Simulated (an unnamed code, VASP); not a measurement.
# CdH2O2: VASP beside the unnamed code

```
Cd H O
1.0
     3.51553    0.00000    0.00000
    -1.75776    3.04453    0.00000
     0.00000    0.00000    4.50369
Cd H O
1 2 2
Direct
  0.00000 0.00000 0.00000
  0.66667 0.33333 0.55096
  0.33333 0.66667 0.44904
  0.66667 0.33333 0.75937
  0.33333 0.66667 0.24063
```

Change from the starting cell: strain +0.000 along x and y, -0.030 along z, atoms carried along.

Alike in both runs: task single point; functional PBEsol; k mesh 9 × 9 × 6; occupations gaussian, width 0.05 eV; no spin polarisation.

|  | VASP | unnamed code |
| --- | --- | --- |
| version | VASP 6.6.1 | unnamed code |
| potentials or method | VASP PAW PBE potentials, release 64 (Cd_sv_GW, H, O) | scalar-relativistic, plane waves, PAW |
| plane-wave cutoff (eV) | 700 | 420 |
| valence electrons in the cell | 34 | 34 |

VASP gave:

```
gap on the k mesh at the Fermi level (eV)                     : 1.72
least direct gap on the mesh (eV)                             : 2.11
pressure (GPa)                                                : 4.7
traceless stress, the component that is largest in VASP (GPa) : 9.94
rms of the force components (eV/Å)                            : 1.143
```

Question: Estimate the unnamed code's values.

Answer: gap on the k mesh at the Fermi level (eV): 1.72; least direct gap on the mesh (eV): 2.11; pressure (GPa): 4.6; traceless stress, the component that is largest in VASP (GPa): 9.06; rms of the force components (eV/Å): 1.042.

VASP's potentials were made for PBE, not for PBEsol. Atom by atom the forces differ by 0.101 eV/Å (rms over components).
